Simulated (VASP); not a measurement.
# NaB (Fm-3m) in VASP: further runs

The runs below take NaB through vibrations by perturbation theory, with PBEsol.

Program: VASP 6.6.1. These are calculated values, not measurements. Logs are shortened: lines on timing, memory, paths and dates and some standing lists are left out, and cuts for length are marked.

### Step 1. The cell of the first run

It takes space group Fm-3m (No. 225, cubic). The conventional cell has a = 5.332 Å, b = 5.332 Å, c = 5.332 Å, α = 90.00°, β = 90.00°, γ = 90.00°. Within 3.5 Å of Na (site symmetry m-3m) lie 6 B at 2.67 Å. Within 3.5 Å of B (site symmetry m-3m) lie 6 Na at 2.67 Å.

### Step 2. Vibrations by perturbation theory, PBEsol

Contents of INCAR:

```
SYSTEM = NaB
PREC     = Accurate       ! precision mode
ENCUT    = 500            ! plane-wave cutoff, eV
EDIFF    = 1E-8           ! SCF threshold, eV
ISMEAR   = -1             ! smearing method
SIGMA    = 0.1            ! smearing width, eV
LREAL    = .False.        ! projectors in reciprocal space
LASPH    = .True.         ! aspherical terms in the spheres
NELM     = 120            ! most SCF steps
ALGO     = Normal         ! electronic algorithm
ISIF     = 2              ! what is computed and relaxed
LWAVE    = .False.        ! write WAVECAR
LCHARG   = .True.         ! write CHGCAR
GGA      = PS             ! functional
IBRION   = 8              ! ionic algorithm
NSW      = 1              ! ionic steps
GGA_COMPAT= .False.
```

Contents of KPOINTS:

```
regular mesh
0
Gamma
  7 7 7
  0 0 0
```

Contents of POSCAR:

```
NaB
1.0
    0.0000000000      2.6658569069      2.6658569069
    2.6658569069      0.0000000000      2.6658569069
    2.6658569069      2.6658569069      0.0000000000
Na B
1 1
Direct
    0.0000000000      0.0000000000      0.0000000000
    0.5000000000      0.5000000000      0.5000000000
```

Potentials or basis: VASP PAW PBE potentials, release 64 (Na_pv, B).

Command:

```
> cat potpaw_PBE.64/Na_pv/POTCAR potpaw_PBE.64/B/POTCAR > POTCAR
> mpirun -np 1 vasp_std > vasp.out
```

OUTCAR:

```text
SYSTEM = NaB
   PREC = Accurate
   ENCUT = 500
   EDIFF = 1E-8
   ISMEAR = -1
   LREAL = .False.
   LASPH = .True.
   NELM = 120
   ISIF = 2
   GGA = PS
   IBRION = 8
   NSW = 1

 ion  position               nearest neighbor table
   1  0.000  0.000  0.000-
   2  0.500  0.500  0.500-

  LATTYP: Found a face centered cubic cell.
 ALAT       =     5.3317138138

  Lattice vectors:

 A1 = (   0.0000000000,   2.6658569069,   2.6658569069)
 A2 = (   2.6658569069,   0.0000000000,   2.6658569069)
 A3 = (   2.6658569069,   2.6658569069,   0.0000000000)

Analysis of symmetry for initial positions (statically):
=====================================================================
 Subroutine PRICEL returns:
 Original cell was already a primitive cell.

 Routine SETGRP: Setting up the symmetry group for a
 face centered cubic supercell.

 Subroutine GETGRP returns: Found 48 space group operations
 (whereof 48 operations were pure point group operations)
 out of a pool of 48 trial point group operations.

The static configuration has the point symmetry O_h .

Analysis of symmetry for dynamics (positions and initial velocities):
=====================================================================
 Subroutine PRICEL returns:
 Original cell was already a primitive cell.

 Routine SETGRP: Setting up the symmetry group for a
 face centered cubic supercell.

 Subroutine GETGRP returns: Found 48 space group operations
 (whereof 48 operations were pure point group operations)
 out of a pool of 48 trial point group operations.

The dynamic configuration has the point symmetry O_h .

 Subroutine INISYM returns: Found 48 space group operations
 (whereof 48 operations are pure point group operations),
 and found     1 'primitive' translations

----------------------------------------------------------------------------------------

                                     Primitive cell

  volume of cell :      37.8914

  direct lattice vectors                    reciprocal lattice vectors
     0.000000000  2.665856907  2.665856907    -0.187556954  0.187556954  0.187556954
     2.665856907  0.000000000  2.665856907     0.187556954 -0.187556954  0.187556954
     2.665856907  2.665856907  0.000000000     0.187556954  0.187556954 -0.187556954

  length of vectors
     3.770090993  3.770090993  3.770090993     0.324858173  0.324858173  0.324858173

  position of ions in fractional coordinates (direct lattice)
     0.000000000  0.000000000  0.000000000
     0.500000000  0.500000000  0.500000000

  ion indices of the primitive-cell ions
   primitive index   ion index
                 1           1
                 2           2

----------------------------------------------------------------------------------------

 KPOINTS: regular mesh

Automatic generation of k-mesh.
 Grid dimensions read from file:
 generate k-points for:    7    7    7

 Generating k-lattice:

  Cartesian coordinates                     Fractional coordinates (reciprocal lattice)
    -0.026793851  0.026793851  0.026793851     0.142857143  0.000000000  0.000000000
     0.026793851 -0.026793851  0.026793851     0.000000000  0.142857143  0.000000000
     0.026793851  0.026793851 -0.026793851     0.000000000  0.000000000  0.142857143

  Length of vectors
     0.046408310  0.046408310  0.046408310

  Shift w.r.t. Gamma in fractional coordinates (k-lattice)
     0.000000000  0.000000000  0.000000000

 Subroutine IBZKPT returns following result:
 ===========================================

[... 70 lines left out ...]
   IVDW    =     0    specifies the selected vdW correction
   LEPSILON=     F    determine dielectric tensor
   LRPA    =     F    only Hartree local field effects (RPA)
 non-spin polarized calculation
  energy-cutoff  :      500.00
  volume of cell :       37.89
 maximum number of plane-waves:       975
   NGX = 13   NGY = 13   NGZ = 13

--------------------------------------- Ionic step        1  -------------------------------------------

 number of electron      10.0000000 magnetization

 number of electron       9.9999994 magnetization

 Free energy of the ion-electron system (eV)
  ---------------------------------------------------
  ext. energy  EPLUGINS =         0.00000000
  ---------------------------------------------------
  free energy    TOTEN  =        -4.60167462 eV

  energy without entropy =       -4.57277415  energy(sigma->0) =       -4.58722438

 E-fermi :   0.8234     XC(G=0):  -8.4896

 val. band max:        0.7305062117   @ k =  -0.4286   0.2857   0.0000
 cond. band min:       0.8937404555   @ k =   0.2857   0.2857   0.0000
 fundamental gap:      0.1632342438
 Fermi energy:         0.8233538000

 k-point     1 :       0.0000    0.0000    0.0000
  band No.  band energies     occupation
      1     -22.0621      2.00000
      2     -22.0621      2.00000
      3     -22.0621      2.00000
      4      -6.4254      2.00000
      5       3.2518      0.00000
      6       3.2518      0.00000
      7       3.2518      0.00000
      8       8.4202      0.00000
      9      11.0200      0.00000
[... 217 lines left out ...]
 k-point    20 :      -0.2857    0.4286    0.1429
  band No.  band energies     occupation
      1     -22.0921      2.00000
      2     -22.0901      2.00000
      3     -22.0759      2.00000
      4      -3.8620      2.00000
      5       0.0647      1.99899
      6       0.2316      1.99463
      7       1.6483      0.00052
      8       8.8702      0.00000
      9       9.9478      0.00000

------------------------ aborting loop because EDIFF is reached ----------------------------------------

  FORCE on cell =-STRESS in cart. coord.  units (eV):
  Direction    XX          YY          ZZ          XY          YZ          ZX
  --------------------------------------------------------------------------------------
  -------------------------------------------------------------------------------------
  Total       -0.0962666     -0.0962666     -0.0962666      0.0000000     -0.0000000     -0.0000000
  in kB       -4.0704815     -4.0704815     -4.0704815      0.0000000     -0.0000000     -0.0000000
  external PRESSURE =      -4.0704815 kB  Pullay stress =       0.0000000 kB

 VOLUME and BASIS-vectors are now :
 -----------------------------------------------------------------------------
  energy-cutoff  :      500.00
  volume of cell :       37.89
      direct lattice vectors                 reciprocal lattice vectors
     0.000000000  2.665856907  2.665856907    -0.187556954  0.187556954  0.187556954
     2.665856907  0.000000000  2.665856907     0.187556954 -0.187556954  0.187556954
     2.665856907  2.665856907  0.000000000     0.187556954  0.187556954 -0.187556954

 POSITION                                       TOTAL-FORCE (eV/Angst)
 -----------------------------------------------------------------------------------
      0.00000      0.00000      0.00000         0.000000      0.000000      0.000000
      2.66586      2.66586      2.66586        -0.000000     -0.000000     -0.000000
 -----------------------------------------------------------------------------------
    total drift:                               -0.000000      0.000000      0.000000

  FREE ENERGIE OF THE ION-ELECTRON SYSTEM (eV)
  ---------------------------------------------------
  free  energy   TOTEN  =        -4.6016746203 eV

  energy  without entropy=       -4.5727741492  energy(sigma->0) =       -4.58722438

[... ionic steps 2 to 3 ...]

--------------------------------------- Ionic step        4  -------------------------------------------

------------------------ aborting loop because EDIFF is reached ----------------------------------------

[... ionic steps 5 to 6 ...]

--------------------------------------- Ionic step        7  -------------------------------------------

 Free energy of the ion-electron system (eV)
  ---------------------------------------------------
  ---------------------------------------------------
  free energy    TOTEN  =        -0.02885152 eV

  energy without entropy =       -0.02885152

------------------------ aborting loop because EDIFF is reached ----------------------------------------

 INTERNAL STRAIN TENSOR  FOR ION    2  DIRECTION 1   (eV/Angst):
 -----------------------------------------------------------------------------
    -0.00488 -0.00000  0.00000
    -0.00000  0.00006  0.00000
     0.00000  0.00000  0.00006

 INTERNAL STRAIN TENSOR FOR ION    2 for displacements in x,y,z  (eV/Angst):
          X           Y           Z          XY          YZ          ZX
  --------------------------------------------------------------------------------
  x     0.00000     0.00000     0.00000     0.00000     0.00000     0.00000
  y     0.00000     0.00000     0.00000     0.00000     0.00000     0.00000
  z     0.00000     0.00000     0.00000     0.00000     0.00000     0.00000

 SECOND DERIVATIVES (NOT SYMMETRIZED)
 ------------------------------------
               1X          1Y          1Z          2X          2Y          2Z
  1X    -2.451525    0.000000    0.000000    2.451525    0.000000    0.000000
  1Y     0.000000   -2.451525    0.000000    0.000000    2.451525    0.000000
  1Z     0.000000    0.000000   -2.451525    0.000000    0.000000    2.451525
  2X     2.456403    0.000000    0.000000   -2.456403    0.000000    0.000000
  2Y     0.000000    2.456403    0.000000    0.000000   -2.456403    0.000000
  2Z     0.000000    0.000000    2.456403    0.000000    0.000000   -2.456403

 Eigenvectors and eigenvalues of the dynamical matrix
 ----------------------------------------------------

   1 f  =    9.032854 THz    56.755093 2PiTHz  301.303562 cm-1    37.356864 meV
             X         Y         Z           dx          dy          dz
      0.000000  0.000000  0.000000    -0.000000   -0.565164   -0.000000
      2.665857  2.665857  2.665857     0.000000    0.824979    0.000000
[... 21 lines left out ...]
   6 f/i=    0.004186 THz     0.026301 2PiTHz    0.139628 cm-1     0.017312 meV
             X         Y         Z           dx          dy          dz
      0.000000  0.000000  0.000000    -0.112138    0.656697   -0.486583
      2.665857  2.665857  2.665857    -0.076822    0.449880   -0.333341

--------------------------------------------------------------------------------------------------------

 ELASTIC MODULI CONTR FROM IONIC RELAXATION (kBar)
 Direction    XX          YY          ZZ          XY          YZ          ZX
 --------------------------------------------------------------------------------
 XX           0.0000      0.0000      0.0000      0.0000      0.0000      0.0000
 YY           0.0000      0.0000      0.0000      0.0000      0.0000      0.0000
 ZZ           0.0000      0.0000      0.0000      0.0000      0.0000      0.0000
 XY           0.0000      0.0000      0.0000      0.0000      0.0000      0.0000
 YZ           0.0000      0.0000      0.0000      0.0000      0.0000      0.0000
 ZX           0.0000      0.0000      0.0000      0.0000      0.0000      0.0000
 --------------------------------------------------------------------------------
```

It took 73 s on 1 thread of Intel Xeon (Emerald Rapids), shared host; peak memory 0.18 GiB.

What came out:

* Highest phonon frequency at Γ: 301 cm⁻¹

Phonon frequencies in cm⁻¹ (negative: imaginary):
| q point | frequencies |
| --- | --- |
| (0.000, 0.000, 0.000) | 0 0 0 301 301 301 |

Caveat: the PAW data sets were made with another functional, which shifts forces and pressure a little.

[end of part 1 of 2]
